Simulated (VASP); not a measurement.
# Ge (P6_3/mmc) in VASP: further runs

Runs on Ge. Level: PBEsol. Tasks: single point, relaxation of cell and atoms.

Everything below comes from runs of VASP 6.6.1. Logs are shortened: lines on timing, memory, paths and dates and some standing lists are left out, and cuts for length are marked.

### 1 The cell of the first run

Symmetry: P6_3/mmc, No. 194, hexagonal system. Conventional cell: a = 4.005 Å, b = 4.005 Å, c = 13.147 Å, α = 90.00°, β = 90.00°, γ = 120.00°. Ge (site symmetry 3m) has 4 Ge at 2.45 Å within 3.2 Å. Within 3.2 Å of Ge (site symmetry 3m) lie 4 Ge at 2.45 to 2.47 Å.

This isn't the form of Ge at room conditions, which is diamond.

### 2 Single point, PBEsol

File INCAR:

```
ALGO     = Normal         # electronic algorithm
EDIFF    = 1E-7           # SCF threshold, eV
ENCUT    = 520            # plane-wave cutoff, eV
GGA      = PS             # functional
ISIF     = 2              # what is computed and relaxed
ISMEAR   = -1             # smearing method
KPAR     = 4            
LASPH    = True           # aspherical terms in the spheres
LCHARG   = False          # write CHGCAR
LREAL    = False          # projectors in reciprocal space
LWAVE    = False          # write WAVECAR
NBANDS   = 66             # bands
NELM     = 100            # most SCF steps
PREC     = Accurate       # precision mode
SIGMA    = 0.15           # smearing width, eV
```

File KPOINTS:

```
k-points
0
Gamma
  12 12 4
```

File POSCAR:

```
Ge
1.0
    4.0047305858      0.0000000000      0.0000000000
   -2.0023652929      3.4681984227      0.0000000000
    0.0000000000      0.0000000000     13.1470094019
Ge
8
Direct
    0.0000000000      0.0000000000      0.4068316616
    0.0000000000      0.0000000000      0.5931683384
    0.0000000000      0.0000000000      0.9068316616
    0.0000000000      0.0000000000      0.0931683384
    0.3333333333      0.6666666667      0.3441087150
    0.6666666667      0.3333333333      0.6558912850
    0.6666666667      0.3333333333      0.8441087150
    0.3333333333      0.6666666667      0.1558912850
```

Potentials or basis: VASP PAW PBE potentials, release 64 (Ge_d).

Launch:

```console
> cat potpaw_PBE.64/Ge_d/POTCAR > POTCAR
> mpirun -np 4 vasp_std > vasp.out
```

OUTCAR:

```text
EDIFF = 1E-7
   ENCUT = 520
   GGA = PS
   ISIF = 2
   ISMEAR = -1
   LASPH = True
   LREAL = False
   NELM = 100
   PREC = Accurate

 ion  position               nearest neighbor table
   1  0.000  0.000  0.407-   2 2.45   5 2.45   5 2.45   5 2.45
   2  0.000  0.000  0.593-   1 2.45   6 2.45   6 2.45   6 2.45
   3  0.000  0.000  0.907-   4 2.45   7 2.45   7 2.45   7 2.45
   4  0.000  0.000  0.093-   3 2.45   8 2.45   8 2.45   8 2.45
   5  0.333  0.667  0.344-   1 2.45   1 2.45   1 2.45   8 2.47
   6  0.667  0.333  0.656-   2 2.45   2 2.45   2 2.45   7 2.47
   7  0.667  0.333  0.844-   3 2.45   3 2.45   3 2.45   6 2.47
   8  0.333  0.667  0.156-   4 2.45   4 2.45   4 2.45   5 2.47

  LATTYP: Found a hexagonal cell.
 ALAT       =     4.0047305858
 C/A-ratio  =     3.2828698761

  Lattice vectors:

 A1 = (   4.0047305858,   0.0000000000,   0.0000000000)
 A2 = (  -2.0023652929,   3.4681984227,   0.0000000000)
 A3 = (   0.0000000000,   0.0000000000,  13.1470094019)

Analysis of symmetry for initial positions (statically):
=====================================================================
 Subroutine PRICEL returns:
 Original cell was already a primitive cell.

 Routine SETGRP: Setting up the symmetry group for a
 hexagonal supercell.

 Subroutine GETGRP returns: Found 24 space group operations
 (whereof 12 operations were pure point group operations)
 out of a pool of 24 trial point group operations.

The static configuration has the point symmetry D_3d.
 The point group associated with its full space group is D_6h.

Analysis of symmetry for dynamics (positions and initial velocities):
=====================================================================
 Subroutine PRICEL returns:
 Original cell was already a primitive cell.

 Routine SETGRP: Setting up the symmetry group for a
 hexagonal supercell.

 Subroutine GETGRP returns: Found 24 space group operations
 (whereof 12 operations were pure point group operations)
 out of a pool of 24 trial point group operations.

The dynamic configuration has the point symmetry D_3d.
 The point group associated with its full space group is D_6h.

 Subroutine INISYM returns: Found 24 space group operations
 (whereof 12 operations are pure point group operations),
 and found     1 'primitive' translations

----------------------------------------------------------------------------------------

                                     Primitive cell

  volume of cell :     182.6014

  direct lattice vectors                    reciprocal lattice vectors
     4.004730586  0.000000000  0.000000000     0.249704688  0.144167069  0.000000000
    -2.002365293  3.468198423  0.000000000     0.000000000  0.288334137  0.000000000
     0.000000000  0.000000000 13.147009402     0.000000000  0.000000000  0.076062926

  length of vectors
     4.004730586  4.004730586 13.147009402     0.288334137  0.288334137  0.076062926

  position of ions in fractional coordinates (direct lattice)
     0.000000000  0.000000000  0.406831662
     0.000000000  0.000000000  0.593168338
     0.000000000  0.000000000  0.906831662
     0.000000000  0.000000000  0.093168338
     0.333333333  0.666666667  0.344108715
     0.666666667  0.333333333  0.655891285
     0.666666667  0.333333333  0.844108715
     0.333333333  0.666666667  0.155891285

  ion indices of the primitive-cell ions
   primitive index   ion index
                 1           1
                 2           2
                 3           3
                 4           4
                 5           5
                 6           6
                 7           7
                 8           8

----------------------------------------------------------------------------------------

 KPOINTS: k-points

Automatic generation of k-mesh.
 Grid dimensions read from file:
 generate k-points for:   12   12    4

 Generating k-lattice:

  Cartesian coordinates                     Fractional coordinates (reciprocal lattice)
     0.020808724  0.012013922  0.000000000     0.083333333  0.000000000  0.000000000
     0.000000000  0.024027845  0.000000000     0.000000000  0.083333333  0.000000000
     0.000000000  0.000000000  0.019015731     0.000000000  0.000000000  0.250000000

  Length of vectors
     0.024027845  0.024027845  0.019015731

  Shift w.r.t. Gamma in fractional coordinates (k-lattice)
     0.000000000  0.000000000  0.000000000

 Subroutine IBZKPT returns following result:
 ===========================================

 Found     57 irreducible k-points:

 Following reciprocal coordinates:
            Coordinates               Weight
  0.000000  0.000000  0.000000      1.000000
  0.083333  0.000000  0.000000      6.000000
  0.166667  0.000000  0.000000      6.000000
  0.250000  0.000000  0.000000      6.000000
  0.333333  0.000000  0.000000      6.000000
  0.416667  0.000000  0.000000      6.000000
[... 16 lines left out ...]
  0.250000  0.000000  0.250000     12.000000
  0.333333  0.000000  0.250000     12.000000
 [... further k-points ...]
   k-points           NKPTS =     57   k-points in BZ     NKDIM =     57   number of bands    NBANDS=     66
   number of dos      NEDOS =    301   number of ions     NIONS =      8
   total plane-waves  NPLWV =  88200
   dimension x,y,z NGX =    30 NGY =   30 NGZ =   98
   dimension x,y,z NGXF=    60 NGYF=   60 NGZF=  196
   ions per type =               8
   NGX,Y,Z   is equivalent  to a cutoff of  12.45, 12.45, 12.39 a.u.
   NGXF,Y,Z  is equivalent  to a cutoff of  24.91, 24.91, 24.78 a.u.
 SYSTEM =  unknown system
   PREC   = accura    normal or accurate (medium, high low for compatibility)
   ISTART =      0    job   : 0-new  1-cont  2-samecut
   ICHARG =      2    charge: 1-file 2-atom 10-const
   ISPIN  =      1    spin polarized calculation?
   LNONCOLLINEAR =      F non collinear calculations
   LSORBIT =      F    spin-orbit coupling
   LASPH  =      T    aspherical Exc in radial PAW
   ENCUT  =  520.0 eV  38.22 Ry    6.18 a.u.   7.45  7.45 24.44*2*pi/ulx,y,z
   NELM   =    100;   NELMIN=  2; NELMDL= -5     # of ELM steps
   EDIFF  = 0.1E-06   stopping-criterion for ELM
   LREAL  =      F    real-space projection
   EDIFFG = 0.1E-05   stopping-criterion for IOM
   NSW    =      0    number of steps for IOM
   IBRION =     -1    ionic relax: 0-MD 1-quasi-New 2-CG
   NFREE  =      0    steps in history (QN), initial steepest desc. (CG)
   ISIF   =      2    stress and relaxation
   ISYM   =      2    0-nonsym 1-usesym 2-fastsym
   POTIM  = 0.5000    time-step for ionic-motion
   TEBEG  =    0.0;   TEEND  =   0.0 temperature during run
   PSTRESS=    0.0 pullay stress
   NELECT =     112.0000    total number of electrons
   NUPDOWN=      -1.0000    fix difference up-down
   EMIN   =  10.00;   EMAX   =-10.00  energy-range for DOS
   EFERMI =   0.00;   METHOD = LEGACY
   ISMEAR =    -1;   SIGMA  =   0.15  broadening in eV -4-tet -1-fermi 0-gaus
   EFERMI_NEDOS =   21; number of points for ismear=-14 and -15
   IALGO  =     38    algorithm
   IMIX   =      4    mixing-type and parameters
     AMIX     =   0.40;   BMIX     =  1.00
     AMIX_MAG =   1.60;   BMIX_MAG =  1.00
  volume/ion in A,a.u.               =      22.83       154.03
  Fermi-wavevector in a.u.,A,eV,Ry     =   1.390954  2.628522 26.323913  1.934753
  Thomas-Fermi vector in A             =   2.514840
   LORBIT       =      0    0 simple, 1 ext, 2 COOP (PROOUT), +10 PAW based schemes
   GGA     = PS    functional components
   LHFCALC =     F    Hartree Fock is set to
   AEXX    =    0.0000 exact exchange contribution
   IVDW    =     0    specifies the selected vdW correction
   LEPSILON=     F    determine dielectric tensor
   LRPA    =     F    only Hartree local field effects (RPA)
 non-spin polarized calculation
  energy-cutoff  :      520.00
  volume of cell :      182.60
 maximum number of plane-waves:      4987
 NGX is ok and might be reduce to    30

 number of electron     112.0000142 magnetization

 Free energy of the ion-electron system (eV)
  ---------------------------------------------------
  ext. energy  EPLUGINS =         0.00000000
  ---------------------------------------------------
  free energy    TOTEN  =       -39.45418265 eV

  energy without entropy =      -39.41647431  energy(sigma->0) =      -39.43532848

 E-fermi :   4.8319     XC(G=0): -10.0898

 val. band max:        4.8200609780   @ k =   0.0000   0.0000   0.2500
 cond. band min:       4.8595816232   @ k =   0.0000   0.0000   0.0000
 fundamental gap:      0.0395206452
 Fermi energy:         4.8318860878

 k-point     1 :       0.0000    0.0000    0.0000
  band No.  band energies     occupation
      1     -20.0087      2.00000
      2     -20.0087      2.00000
      3     -19.9996      2.00000
      4     -19.9996      2.00000
      5     -19.9955      2.00000
      6     -19.9955      2.00000
[... 58 lines left out ...]
     65       8.0044      0.00000
     66       8.5527      0.00000

 k-point     2 :       0.0833    0.0000    0.0000
  band No.  band energies     occupation
      1     -20.0145      2.00000
      2     -20.0105      2.00000
      3     -20.0012      2.00000
      4     -20.0009      2.00000
      5     -19.9996      2.00000
      6     -19.9972      2.00000
[... 58 lines left out ...]
     65       8.3111      0.00000
     66       8.3236      0.00000

 k-point     3 :       0.1667    0.0000    0.0000
  band No.  band energies     occupation
      1     -20.0237      2.00000
      2     -20.0140      2.00000
      3     -20.0061      2.00000
      4     -20.0047      2.00000
      5     -20.0041      2.00000
      6     -20.0008      2.00000
[... 1438 lines left out ...]
     65       9.4043      0.00000
     66       9.5994      0.00000

 k-point    24 :       0.3333    0.0000    0.2500
  band No.  band energies     occupation
      1     -20.0308      2.00000
      2     -20.0185      2.00000
      3     -20.0174      2.00000
      4     -20.0129      2.00000
      5     -20.0059      2.00000
      6     -20.0036      2.00000
[... 58 lines left out ...]
     65       9.7442      0.00000
     66       9.8188      0.00000

 [... further k-points ...]

------------------------ aborting loop because EDIFF is reached ----------------------------------------

  FORCE on cell =-STRESS in cart. coord.  units (eV):
  Direction    XX          YY          ZZ          XY          YZ          ZX
  --------------------------------------------------------------------------------------
  -------------------------------------------------------------------------------------
  Total       -0.1041486     -0.1041486     -0.0939860      0.0000000      0.0000000      0.0000000
  in kB       -0.9138183     -0.9138183     -0.8246500      0.0000000      0.0000000      0.0000000
  external PRESSURE =      -0.8840955 kB  Pullay stress =       0.0000000 kB

 VOLUME and BASIS-vectors are now :
 -----------------------------------------------------------------------------
  energy-cutoff  :      520.00
  volume of cell :      182.60
      direct lattice vectors                 reciprocal lattice vectors
     4.004730586  0.000000000  0.000000000     0.249704688  0.144167069  0.000000000
    -2.002365293  3.468198423  0.000000000     0.000000000  0.288334137  0.000000000
     0.000000000  0.000000000 13.147009402     0.000000000  0.000000000  0.076062926

 POSITION                                       TOTAL-FORCE (eV/Angst)
 -----------------------------------------------------------------------------------
      0.00000      0.00000      5.34862        -0.000000      0.000000     -0.002108
      0.00000      0.00000      7.79839         0.000000     -0.000000      0.002108
      0.00000      0.00000     11.92212         0.000000     -0.000000     -0.002108
      0.00000      0.00000      1.22489        -0.000000      0.000000      0.002108
     -0.00000      2.31213      4.52400         0.000000     -0.000000      0.001671
      2.00237      1.15607      8.62301        -0.000000      0.000000     -0.001671
      2.00237      1.15607     11.09751        -0.000000      0.000000      0.001671
     -0.00000      2.31213      2.04950         0.000000      0.000000     -0.001671
 -----------------------------------------------------------------------------------
    total drift:                                0.000000      0.000000      0.000000

  FREE ENERGIE OF THE ION-ELECTRON SYSTEM (eV)
  ---------------------------------------------------
  free  energy   TOTEN  =       -39.4541826472 eV

  energy  without entropy=      -39.4164743136  energy(sigma->0) =      -39.43532848
```

Wall time 2.3 min (4 MPI ranks of AMD EPYC 9R45 (Zen 5), shared host); peak memory 0.57 GiB.

What came out:

- Free energy: -39.4542 eV
- Pressure: -0.1 GPa
- Band gap on the k mesh: 0.01 eV (least direct gap 0.05 eV)

Forces in eV/Å, atoms in the order of the input:
```
Ge   0.000  0.000 -0.002
Ge   0.000  0.000  0.002
Ge   0.000  0.000 -0.002
Ge   0.000  0.000  0.002
Ge   0.000  0.000  0.002
Ge   0.000  0.000 -0.002
Ge   0.000  0.000  0.002
Ge   0.000  0.000 -0.002
```

Caveat: the smearing spreads over this small gap; the PAW data sets were made with another functional, which shifts forces and pressure a little.

### 3 Relaxation of cell and atoms, PBEsol

File INCAR:

```
SYSTEM = Ge
PREC = Accurate ; ENCUT = 600
EDIFF = 1E-6 ; ISMEAR = 0
SIGMA = 0.1 ; LREAL = .FALSE.
LASPH = .TRUE. ; NELM = 80
ALGO = Normal ; ISIF = 3
LWAVE = .FALSE. ; LCHARG = .FALSE.
GGA = PS ; IBRION = 2
NSW = 100 ; EDIFFG = -0.002
KPAR = 4
```

File KPOINTS:

```
regular mesh
0
G
  12 12 4
  0 0 0
```

File POSCAR:

```
Ge
1.0
    4.0041465831      0.0000000000      0.0000000000
   -2.0020732915      3.4676926614      0.0000000000
    0.0000000000      0.0000000000     13.1450444226
Ge
8
Direct
    0.0000000000      0.0000000000      0.4068077141
    0.0000000000      0.0000000000      0.5931922859
    0.0000000000      0.0000000000      0.9068077141
    0.0000000000      0.0000000000      0.0931922859
    0.3333333333      0.6666666667      0.3441392274
    0.6666666667      0.3333333333      0.6558607726
    0.6666666667      0.3333333333      0.8441392274
    0.3333333333      0.6666666667      0.1558607726
```

Potentials or basis: VASP PAW PBE potentials, release 64 (Ge_d).

Launch:

```console
> cat potpaw_PBE.64/Ge_d/POTCAR > POTCAR
> mpirun -np 4 vasp_std > vasp.out
```

Wall time 12 min (4 MPI ranks of AMD EPYC 9R45 (Zen 5), shared host); peak memory 0.71 GiB.

Results (log left out):

| Item | Value |
| --- | --- |
| Free energy | -39.4419 eV |
| Relaxed volume | 22.80 Å³/atom |
| Relaxed cell | a = 4.003 Å, b = 4.003 Å, c = 13.142 Å, α = 90.00°, β = 90.00°, γ = 120.00° |
| Space group after relaxing (to 0.1 Å) | P6_3/mmc (No. 194) |
| Energy gained by relaxing | 0.0 meV/atom |
| Ionic steps | 12 |
| Pressure after relaxing | 0.0 GPa |
| Band gap on the k mesh | 0.01 eV (least direct gap 0.05 eV) |

Final structure:
```yaml
crystal:
  lattice:
    - [4.00340, 0.00000, 0.00000]
    - [-2.00170, 3.46705, 0.00000]
    - [0.00000, 0.00000, 13.14153]
  atoms:
    - { symbol: Ge, position: [0.00000, 0.00000, 0.40681] }
    - { symbol: Ge, position: [0.00000, 0.00000, 0.59319] }
    - { symbol: Ge, position: [0.00000, 0.00000, 0.90681] }
    - { symbol: Ge, position: [0.00000, 0.00000, 0.09319] }
    - { symbol: Ge, position: [0.33333, 0.66667, 0.34414] }
    - { symbol: Ge, position: [0.66667, 0.33333, 0.65586] }
    - { symbol: Ge, position: [0.66667, 0.33333, 0.84414] }
    - { symbol: Ge, position: [0.33333, 0.66667, 0.15586] }
```

Levels at points of the mesh, in eV from the valence-band top:
```tsv
k point	band 52	band 53	band 54	band 55	band 56	band 57	band 58	band 59	band 60	band 61
(0.00, 0.00, 0.00)	-0.84	-0.84	-0.12	-0.05	0.00	0.05	0.05	0.46	0.78	2.38
(0.50, 0.00, 0.00)	-2.43	-2.41	-2.40	-1.82	-1.43	0.18	0.32	0.54	1.37	1.70
(0.00, 0.00, 0.50)	-1.30	-0.30	-0.30	-0.30	-0.30	0.13	0.13	1.12	1.12	2.76
(0.50, 0.00, 0.50)	-2.91	-2.60	-2.60	-1.78	-1.78	0.61	0.61	1.25	1.25	2.19
```

Caveat: the smearing spreads over this small gap; the PAW data sets were made with another functional, which shifts forces and pressure a little. A k mesh can miss the band edges.

The gap in the log of VASP goes by the Fermi energy; the results here count the filled bands.